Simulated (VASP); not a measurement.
HfO3: relaxation of cell and atoms with PBE

HfO3:

```
Hf O
1.0
    -1.60953    1.60953    3.53600
     1.60953   -1.60953    3.53600
     1.60953    1.60953   -3.53600
Hf O
1 3
Direct
  0.00000 0.00000 0.00000
  0.75000 0.25000 0.50000
  0.25000 0.75000 0.50000
  0.50000 0.50000 0.00000
```

The cell was generated, and may not be a known phase.

- Program: VASP 6.6.1
- Task: relaxation of cell and atoms
- Functional: PBE
- Potentials or basis: VASP PAW PBE potentials, release 64 (Hf_pv, O)
- Cutoff: 600 eV
- k mesh: 20 × 20 × 20
- Occupations: gaussian, width 0.1 eV
- Spin: no spin polarisation
- Dipole correction: no
- Further INCAR settings: ALGO = Normal; EDIFF = 1e-06; IBRION = 2; EDIFFG = -0.01; NSW = 100; ISIF = 3

* Relaxed volume: 9.03 Å³/atom
* Relaxed cell: a = 4.222 Å, b = 4.222 Å, c = 4.222 Å, α = 135.76°, β = 135.76°, γ = 64.34°
* Space group after relaxing (to 0.1 Å): I4/mmm (No. 139)
* Energy gained by relaxing: 2.2 meV/atom
* Ionic steps: 6
* Pressure after relaxing: 0.1 GPa
* Band gap on the k mesh: zero (bands 14 and 15 overlap by 0.98 eV)

The path:
```
step  energy change (eV)  largest force (eV/Å)  pressure (GPa)  volume (Å³)
   1              0.0000                0.0000           -3.51        36.64
   2             -0.0008                0.0000            3.81        35.59
   3             -0.0065                0.0000            0.20        36.09
   4             -0.0073                0.0000            0.14        36.10
   5             -0.0087                0.0000            0.10        36.12
   6             -0.0088                0.0000            0.09        36.13
```

Final structure:
```
Hf O
1.0
    -1.58973    1.58973    3.57392
     1.58973   -1.58973    3.57392
     1.58973    1.58973   -3.57392
Hf O
1 3
Direct
  0.00000 0.00000 0.00000
  0.75000 0.25000 0.50000
  0.25000 0.75000 0.50000
  0.50000 0.50000 0.00000
```

Levels at points of the mesh, in eV from the Fermi level:
```
           k point  band 11  band 12  band 13  band 14  band 15  band 16  band 17  band 18
(0.00, 0.00, 0.00)    -2.91    -2.91     0.23     0.46     0.46     3.38     4.06     4.39
(0.50, 0.00, 0.00)    -2.96    -2.34    -2.33    -2.26     0.04     4.90     5.89     6.55
(0.50, 0.50, 0.00)    -3.13    -0.91    -0.49     0.75     0.93     4.42     5.36     6.30
(0.50, 0.50, 0.50)    -1.88    -1.88    -1.67    -0.18    -0.18     0.52     3.51     4.53
```

It took 77 min on 1 thread of Intel Xeon 8259CL (shared host), peak memory 0.62 GiB.

Caveat: spin-orbit coupling is left out, which moves the levels of the heavy elements.
